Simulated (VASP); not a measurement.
Here is a VASP 6.6.1 calculation.

The input INCAR:

```
SYSTEM = SiO2
PREC = Accurate ; ENCUT = 1340
EDIFF = 1E-6 ; ISMEAR = 0
SIGMA = 0.05 ; LREAL = .FALSE.
LASPH = .TRUE. ; NELM = 120
ALGO = Normal ; ISIF = 2
LWAVE = .FALSE. ; LCHARG = .FALSE.
NBANDS = 25 ; GGA_COMPAT = .FALSE.
```

The input KPOINTS:

```
Automatic mesh
0
G
  6 6 10
  0 0 0
```

Contents of POSCAR:

```
SiO2
1.0
    4.0488708953      0.0000000000      0.0000000000
    0.0000000000      4.0488708953      0.0000000000
    0.0000000000      0.0000000000      2.8925133676
Si O
2 4
Direct
    0.5000000000      0.5000000000      0.5000000000
    0.0000000000      0.0000000000      0.0000000000
    0.6944252994      0.6944252994      0.0000000000
    0.1944252994      0.8055747006      0.5000000000
    0.3055747006      0.3055747006      0.0000000000
    0.8055747006      0.1944252994      0.5000000000
```

Potentials or basis: VASP PAW LDA potentials, release 64 (Si, O_h).

Launch:

```bash
$ cat potpaw_LDA.64/Si/POTCAR potpaw_LDA.64/O_h/POTCAR > POTCAR
$ mpirun -np 1 vasp_std > vasp.out
```

Task: What does it give for the pressure?

Result: -11.4 GPa.

Task: Predict the largest force.

Result: 0.457 eV/Å.

Stress tensor (GPa, compression positive):
```
  3.30   0.00   0.00
  0.00   3.30   0.00
  0.00   0.00 -40.87
```

Caveat: the stress differs along the axes, from -41 to 3 GPa.

Time and hardware: the LDA single point behind this (6 atoms in its input) took 5.1 min (wall time) on one MPI rank of Intel Xeon Platinum 8259CL (Skylake/Cascade Lake). The host was shared, so the time is rough.
